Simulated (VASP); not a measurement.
BiSb, 2 atoms in the cell. The cell holds a slab with vacuum, 2 atoms: a = 4.190 Å, b = 4.190 Å, c = 28.000 Å, α = 90.00°, β = 90.00°, γ = 120.00°. 

| Item | Value |
| --- | --- |
| Program | VASP 6.6.1 |
| Task | single point |
| Functional | PBE |
| Dispersion | D3(BJ) |
| Potentials or basis | VASP PAW PBE potentials, release 64 (Sb, Bi_d) |
| Cutoff | 400 eV |
| k mesh | 9 × 9 × 1 |
| Occupations | gaussian, width 0.02 eV |
| Spin | no spin polarisation |
| Dipole correction | yes |
| Further INCAR settings | ALGO = Normal; EDIFF = 1e-06; NBANDS = 17; NELMDL = -8 |

Potentials or basis: VASP PAW PBE potentials, release 64 (Sb, Bi_d).

Run with:

```bash
$ cat potpaw_PBE.64/Sb/POTCAR potpaw_PBE.64/Bi_d/POTCAR > POTCAR
$ mpirun -np 1 vasp_std > vasp.out
```

Hardware: 1 thread of Intel Xeon 8481C (shared host).

Q: How long does it take, and how much memory?

A: Wall time 3.5 min on 1 thread of Intel Xeon 8481C, on a shared host, peak memory 0.38 GiB. Counts: scf iterations 26, k points 12.
